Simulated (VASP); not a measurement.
Al7N: relaxation of cell and atoms with PBE

The system is Al7N.

```xyz
8
Lattice="6.1033 0.0000 0.0000 -3.0516 5.2856 0.0000 0.0000 0.0000 4.9444" Properties=species:S:1:pos:R:3 pbc="T T T"
Al    0.0000    1.7611    2.4722
Al    1.5265    4.4050    2.4722
Al   -1.5265    4.4050    2.4722
Al    4.5663    0.8874    0.0000
Al    1.5370    0.8874    0.0000
Al    3.0516    3.5108    0.0000
Al    0.0000    3.5237    0.0000
N     3.0516    1.7619    2.4722
```

The cell was generated, and may not be a known phase.

* Program: VASP 6.6.1
* Task: relaxation of cell and atoms
* Functional: PBE
* Potentials or basis: VASP PAW PBE potentials, release 64 (Al, N)
* Cutoff: 600 eV
* k mesh: 3 × 3 × 3
* Occupations: gaussian, width 0.2 eV
* Spin: no spin polarisation
* Dipole correction: no
* Further INCAR settings: ALGO = Normal; EDIFF = 1e-07; IBRION = 2; EDIFFG = -0.08; NSW = 36; ISIF = 3

```json
{
  "Relaxed volume": "15.64 Å³/atom",
  "Relaxed cell": "a = 5.537 Å, b = 5.537 Å, c = 4.712 Å, α = 90.00°, β = 90.00°, γ = 120.00°",
  "Space group after relaxing (to 0.1 Å)": "P-6m2 (No. 187)",
  "Energy gained by relaxing": "205.0 meV/atom",
  "Ionic steps": "9",
  "Pressure after relaxing": "-0.4 GPa",
  "Largest force after relaxing": "0.076 eV/Å",
  "Band gap on the k mesh": "zero (bands 13 and 14 overlap by 2.25 eV)"
}
```

Forces on the atoms (eV/Å):
```
Al   0.000  0.067  0.000
Al  -0.058 -0.033  0.000
Al   0.058 -0.033  0.000
Al   0.066 -0.038  0.000
Al  -0.066 -0.038  0.000
Al   0.000  0.076  0.000
Al   0.000  0.000  0.000
N    0.000  0.000  0.000
```

Stress tensor (GPa, compression positive):
```
-0.65  0.00  0.00
 0.00 -0.65  0.00
 0.00  0.00 -0.02
```

The path:
```csv
step,energy change (eV),largest force (eV/Å),pressure (GPa),volume (Å³)
1,0.0000,0.1717,-11.54,159.50
2,-1.5604,0.3402,-2.44,128.59
3,-1.5957,0.3737,-0.14,124.60
4,-1.5958,0.3792,0.26,123.96
5,-1.6168,0.2201,0.29,123.84
6,-1.6297,0.0746,0.42,123.65
7,-1.6351,0.0868,-0.15,124.61
8,-1.6362,0.0940,-0.54,125.27
9,-1.6404,0.0764,-0.44,125.11
```

Final structure:
```yaml
crystal:
  lattice:
    - [5.53712, 0.00000, 0.00000]
    - [-2.76856, 4.79529, 0.00000]
    - [0.00000, 0.00000, 4.71201]
  atoms:
    - { symbol: Al, position: [0.16564, 0.33129, 0.50000] }
    - { symbol: Al, position: [0.66871, 0.83436, 0.50000] }
    - { symbol: Al, position: [0.16564, 0.83436, 0.50000] }
    - { symbol: Al, position: [0.82621, 0.17379, 0.00000] }
    - { symbol: Al, position: [0.34757, 0.17379, 0.00000] }
    - { symbol: Al, position: [0.82621, 0.65243, 0.00000] }
    - { symbol: Al, position: [0.33333, 0.66667, 0.00000] }
    - { symbol: N, position: [0.66667, 0.33333, 0.50000] }
```

Levels at points of the mesh, in eV from the Fermi level:
| k point | band 11 | band 12 | band 13 | band 14 | band 15 | band 16 |
| --- | --- | --- | --- | --- | --- | --- |
| (0.00, 0.00, 0.00) | -1.35 | -0.43 | -0.43 | 0.94 | 0.94 | 1.33 |

Run time: 3 min on 1 thread of Intel(R) Xeon(R) Processor (Emerald Rapids), on a shared host, peak memory 0.31 GiB.

Caveat: the k points lie up to 0.44 Å⁻¹ apart in the final cell, too coarse for converged energies and pressures of a metal; the volume moved by over 15 % at a fixed basis, so the end points are rough; the relaxation stopped at a loose force limit of 0.08 eV/Å, so its end isn't a converged minimum.
